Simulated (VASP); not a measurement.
# SnSe (F-43m) in VASP: settings compared, part 2 of 2

VASP 6.6.1. Earlier steps stand in the parts before.

## (5) Single point, PBE (41.26 Å³/atom)

This run uses another cell than the first one, of 41.26 Å³/atom.

INCAR reads:

```
SYSTEM = SnSe
  ALGO = Normal
  EDIFF = 1E-6
  ENCUT = 520
  GGA = PE
  ISIF = 2
  ISMEAR = -1
  LASPH = .TRUE.
  LCHARG = .FALSE.
  LREAL = .FALSE.
  LWAVE = .FALSE.
  NBANDS = 17
  NELM = 80
  PREC = Accurate
  SIGMA = 0.02
```

KPOINTS reads:

```
k-points
0
G
  6 6 6
  0 0 0
```

POSCAR reads:

```
SnSe
1.0
    0.0000000000      3.4556036489      3.4556036489
    3.4556036489      0.0000000000      3.4556036489
    3.4556036489      3.4556036489      0.0000000000
Sn Se
1 1
Direct
    0.0000000000      0.0000000000      0.0000000000
    0.2500000000      0.2500000000      0.2500000000
```

On the command line:

```console
> cat potpaw_PBE.64/Sn_d/POTCAR potpaw_PBE.64/Se/POTCAR > POTCAR
> mpirun -np 1 vasp_std > vasp.out
```

Run time: 12 s. Hardware: 1 thread of Intel Xeon 6975P-C (Granite Rapids), shared host; peak memory 0.2 GiB.

The run converged. Its results:

- Free energy: -7.7315 eV
- Pressure: -1.6 GPa
- Band gap on the k mesh: 0.37 eV (least direct gap 0.77 eV)

Levels at points of the mesh, in eV from the valence-band top:
```csv
k point,band 6,band 7,band 8,band 9,band 10,band 11,band 12,band 13,band 14,band 15
"(0.00, 0.00, 0.00)",-12.65,-5.29,-1.86,-1.86,-1.86,1.69,1.69,1.69,4.95,7.62
"(0.50, 0.00, 0.00)",-12.28,-6.75,-2.33,-2.33,-1.88,2.41,2.41,3.30,6.52,7.45
"(0.50, 0.50, 0.00)",-12.14,-7.00,-2.95,-2.95,-0.41,0.37,4.23,4.23,5.73,7.23
```

Caveat: the structure was generated, so it needn't be the stable form of SnSe; semilocal functionals underestimate gaps, and a narrow one can read as zero; spin-orbit coupling is left out, which moves the levels of the heavy elements.

## (6) Single point, r2SCAN (35.78 Å³/atom)

This run uses another cell than the first one, of 35.78 Å³/atom.

POSCAR reads:

```
SnSe
1.0
    0.0000000000      3.2953122788      3.2953122788
    3.2953122788      0.0000000000      3.2953122788
    3.2953122788      3.2953122788      0.0000000000
Sn Se
1 1
Direct
    0.0000000000      0.0000000000      0.0000000000
    0.2500000000      0.2500000000      0.2500000000
```

INCAR.step1 reads:

```
PREC = Accurate
ENCUT = 520
ISMEAR = -1
SIGMA = 0.02
LREAL = F
LASPH = T
NELM = 60
NBANDS = 17
GGA = PE
ALGO = Normal
EDIFF = 1E-4
LWAVE = T
LCHARG = F
```

INCAR.step2 reads:

```
PREC = Accurate
ENCUT = 520
EDIFF = 1E-6
ISMEAR = -1
SIGMA = 0.02
LREAL = F
LASPH = T
NELM = 60
ALGO = Normal
ISIF = 2
LWAVE = F
LCHARG = F
METAGGA = R2SCAN
LMIXTAU = T
NBANDS = 17
ISTART = 1
```

KPOINTS reads:

```
Automatic mesh
0
Gamma
  6 6 6
```

Potentials or basis: VASP PAW PBE potentials, release 64 (Sn_d, Se).

On the command line:

```console
> cat potpaw_PBE.64/Sn_d/POTCAR potpaw_PBE.64/Se/POTCAR > POTCAR
> cp INCAR.step1 INCAR
> mpirun -np 1 vasp_std > vasp.out
> cp INCAR.step2 INCAR
> mpirun -np 1 vasp_std > vasp.out
```

OUTCAR:

```text
PREC = Accurate
   ENCUT = 520
   EDIFF = 1E-6
   ISMEAR = -1
   LREAL = F
   LASPH = T
   NELM = 60
   ISIF = 2
   METAGGA = R2SCAN
   ISTART = 1

 ion  position               nearest neighbor table
   1  0.000  0.000  0.000-   2 2.85   2 2.85   2 2.85   2 2.85
   2  0.250  0.250  0.250-   1 2.85   1 2.85   1 2.85   1 2.85

  LATTYP: Found a face centered cubic cell.
 ALAT       =     6.5906245576

  Lattice vectors:

 A1 = (   0.0000000000,   3.2953122788,   3.2953122788)
 A2 = (   3.2953122788,   0.0000000000,   3.2953122788)
 A3 = (   3.2953122788,   3.2953122788,   0.0000000000)

Analysis of symmetry for initial positions (statically):
=====================================================================
 Subroutine PRICEL returns:
 Original cell was already a primitive cell.

 Routine SETGRP: Setting up the symmetry group for a
 face centered cubic supercell.

 Subroutine GETGRP returns: Found 24 space group operations
 (whereof 24 operations were pure point group operations)
 out of a pool of 48 trial point group operations.

The static configuration has the point symmetry T_d .

Analysis of symmetry for dynamics (positions and initial velocities):
[... 147 lines left out ...]

  energy without entropy =      -39.25617197  energy(sigma->0) =      -39.25683249

 E-fermi :   3.3957     XC(G=0):  -8.6538

 val. band max:        3.3866824506   @ k =   0.5000   0.5000   0.0000
 cond. band min:       3.6110564802   @ k =   0.3333   0.3333   0.0000
 fundamental gap:      0.2243740296
 Fermi energy:         3.3956560245

 k-point     1 :       0.0000    0.0000    0.0000
  band No.  band energies     occupation
      1     -19.0820      2.00000
      2     -19.0820      2.00000
      3     -19.0820      2.00000
      4     -19.0575      2.00000
      5     -19.0575      2.00000
      6     -10.8446      2.00000
[... 297 lines left out ...]
      4     -19.0592      2.00000
      5     -19.0553      2.00000
      6     -10.0594      2.00000
[... 9 lines left out ...]
     16      12.8409      0.00000
     17      12.9780      0.00000

------------------------ aborting loop because EDIFF is reached ----------------------------------------

  FORCE on cell =-STRESS in cart. coord.  units (eV):
  Direction    XX          YY          ZZ          XY          YZ          ZX
  --------------------------------------------------------------------------------------
  -------------------------------------------------------------------------------------
  Total        0.9982899      0.9982899      0.9982899     -0.0000000      0.0000000      0.0000000
  in kB       22.3484572     22.3484572     22.3484572     -0.0000000      0.0000000      0.0000000
  external PRESSURE =      22.3484572 kB  Pullay stress =       0.0000000 kB

 VOLUME and BASIS-vectors are now :
 -----------------------------------------------------------------------------
  energy-cutoff  :      520.00
  volume of cell :       71.57
      direct lattice vectors                 reciprocal lattice vectors
     0.000000000  3.295312279  3.295312279    -0.151730688  0.151730688  0.151730688
     3.295312279  0.000000000  3.295312279     0.151730688 -0.151730688  0.151730688
     3.295312279  3.295312279  0.000000000     0.151730688  0.151730688 -0.151730688

 POSITION                                       TOTAL-FORCE (eV/Angst)
 -----------------------------------------------------------------------------------
      0.00000      0.00000      0.00000         0.000000      0.000000      0.000000
      1.64766      1.64766      1.64766        -0.000000     -0.000000     -0.000000
 -----------------------------------------------------------------------------------
    total drift:                                0.000002      0.000002      0.000002

  FREE ENERGIE OF THE ION-ELECTRON SYSTEM (eV)
  ---------------------------------------------------
  free  energy   TOTEN  =       -39.2574930085 eV

  energy  without entropy=      -39.2561719738  energy(sigma->0) =      -39.25683249
```

OSZICAR.step1:

```text
N       E                     dE             d eps       ncg     rms          rms(c)
DAV:   1     0.135351778581E+03    0.13535E+03   -0.96861E+03   545   0.128E+03
DAV:   2     0.600194049708E+01   -0.12935E+03   -0.12564E+03   626   0.336E+02
DAV:   3    -0.758578647455E+01   -0.13588E+02   -0.13500E+02   641   0.960E+01
DAV:   4    -0.798535670285E+01   -0.39957E+00   -0.39927E+00   652   0.183E+01
DAV:   5    -0.799708764868E+01   -0.11731E-01   -0.11730E-01   760   0.303E+00    0.366E+00
DAV:   6    -0.770006441714E+01    0.29702E+00   -0.78285E-01   785   0.422E+00    0.232E+00
DAV:   7    -0.769629858207E+01    0.37658E-02   -0.99606E-02   583   0.134E+00    0.112E+00
DAV:   8    -0.769770350684E+01   -0.14049E-02   -0.11117E-02   673   0.938E-01    0.128E-01
DAV:   9    -0.769785960655E+01   -0.15610E-03   -0.26565E-03   647   0.364E-01    0.835E-02
DAV:  10    -0.769811538633E+01   -0.25578E-03   -0.42387E-04   577   0.133E-01    0.233E-02
DAV:  11    -0.769818544405E+01   -0.70058E-04   -0.99513E-05   522   0.647E-02
   1 F= -.76981854E+01 E0= -.76975249E+01  d E =-.132108E-02
```

It took 39 s on 1 thread of Intel Xeon 6975P-C (Granite Rapids), shared host; peak memory 0.22 GiB.

What came out:

* Free energy: -39.2575 eV
* Pressure: 2.2 GPa
* Band gap on the k mesh: 0.03 eV (least direct gap 0.61 eV)

Caveat: the structure was generated, so it needn't be the stable form of SnSe; semilocal functionals underestimate gaps, and a narrow one can read as zero; the PAW data sets were made with another functional, which shifts forces and pressure a little; spin-orbit coupling is left out, which moves the levels of the heavy elements. A k mesh can miss the band edges.

## (7) Overview

| level | cell | gap on the mesh (eV) | pressure (GPa) |
| --- | --- | --- | --- |
| PBE | a = 4.745 Å, angles 60.0°, 2 atoms | 0.12 | 1.0 |
| PBE | a = 4.793 Å, angles 60.0°, 2 atoms | 0.21 | 0.0 |
| PBE | a = 4.840 Å, angles 60.0°, 2 atoms | 0.29 | -0.8 |
| PBE | a = 4.887 Å, angles 60.0°, 2 atoms | 0.37 | -1.6 |
| r2SCAN | a = 4.660 Å, angles 60.0°, 2 atoms | 0.03 | 2.2 |

Alike in all rows: task single point; potentials or basis VASP PAW PBE potentials, release 64 (Sn_d, Se); no spin polarisation; k mesh 6 × 6 × 6; cutoff (eV) 520; smearing fermi-dirac 0.02 eV.

Caveats: the structure was generated, so it needn't be the stable form of SnSe; semilocal functionals underestimate gaps, and a narrow one can read as zero; spin-orbit coupling is left out, which moves the levels of the heavy elements; the PAW data sets were made with another functional, which shifts forces and pressure a little (at least some runs).

Total energies depend on the potentials used, so only differences within one code and one set of settings carry meaning.

The gap in the log of VASP goes by the Fermi energy; the results here count the filled bands.